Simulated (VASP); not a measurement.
Set up this calculation in VASP 6.6.1, as the native input.

| Property | Result |
| --- | --- |
| Task | single point |
| Functional | PBE |
| Potentials or basis | VASP PAW PBE potentials, release 64 (In_d, Sb, As) |
| Cutoff | 500 eV |
| k mesh | 12 × 12 × 4 |
| Occupations | fermi-dirac, width 0.15 eV |
| Spin | no spin polarisation |
| Dipole correction | no |
| Further INCAR settings | ALGO = Normal; EDIFF = 1e-06; NBANDS = 36 |

The structure of In3Sb2As lies in POSCAR:

```
In3Sb2As
1.0
    4.5912149247      0.0000000000      0.0000000000
   -2.2956074623      3.9761087591      0.0000000000
    0.0000000000      0.0000000000     11.2448941935
In Sb As
3 2 1
Direct
    0.0000000000      0.0000000000      0.0125779936
    0.3333333333      0.6666666667      0.6672759342
    0.6666666667      0.3333333333      0.3205490836
    0.3333333333      0.6666666667      0.9217549669
    0.6666666667      0.3333333333      0.5768704102
    0.0000000000      0.0000000000      0.2509706114
```

One way to write it, as run:

INCAR

```
PREC = Accurate
ENCUT = 500
EDIFF = 1E-6
ISMEAR = -1
SIGMA = 0.15
LREAL = False
LASPH = True
NELM = 120
ALGO = Normal
ISIF = 2
LWAVE = False
LCHARG = False
GGA = PE
NBANDS = 36
GGA_COMPAT = False
```

KPOINTS

```
regular mesh
0
Gamma
  12 12 4
```

Potentials or basis: VASP PAW PBE potentials, release 64 (In_d, Sb, As).

Run with:

```bash
$ cat potpaw_PBE.64/In_d/POTCAR potpaw_PBE.64/Sb/POTCAR potpaw_PBE.64/As/POTCAR > POTCAR
$ mpirun -np 1 vasp_std > vasp.out
```

It gave:

```json
{"Pressure": "0.0 GPa", "Largest force": "0.007 eV/Å", "Band gap on the k mesh": "zero (bands 27 and 28 overlap by 0.04 eV)"}
```

Caveat: semilocal functionals underestimate gaps, and a narrow one can read as zero; spin-orbit coupling is left out, which moves the levels of the heavy elements.

Wall time 11 min on 1 thread of Oxide Virtual Turin-like Processor, on a shared host, peak memory 0.58 GiB.
